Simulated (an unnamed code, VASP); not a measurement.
**Cs: VASP beside the unnamed code**

```xyz
1
Lattice="-2.6459 2.6459 3.9019 2.6459 -2.6459 3.9019 2.6459 2.6459 -3.9019" Properties=species:S:1:pos:R:3 pbc="T T T"
Cs    0.0000    0.0000    0.0000
```

Alike in both runs: functional PBEsol; k mesh 14 × 14 × 14; occupations gaussian, width 0.1 eV; no spin polarisation.

The unnamed code relaxed the structure, and its values are those at the end. VASP's run is a single point on that final structure, the one shown.

```csv
,VASP,unnamed code
version,VASP 6.6.1,unnamed code
potentials or method,"VASP PAW PBE potentials, release 64 (Cs_sv)","scalar-relativistic, plane waves, PAW"
plane-wave cutoff (eV),500,420
valence electrons in the cell,9,9
```

```csv
,VASP,unnamed code,unnamed code less VASP
gap on the k mesh at the Fermi level (eV),none,none,-
pressure (GPa),0.0,0.0,+0.01
```

VASP's potentials were made for PBE, not for PBEsol. A gap of «none» marks a metal or a gap that the smearing closes. With one functional, cell and mesh, what is left measures potentials, basis and numerics.

Spin-orbit coupling is off throughout.
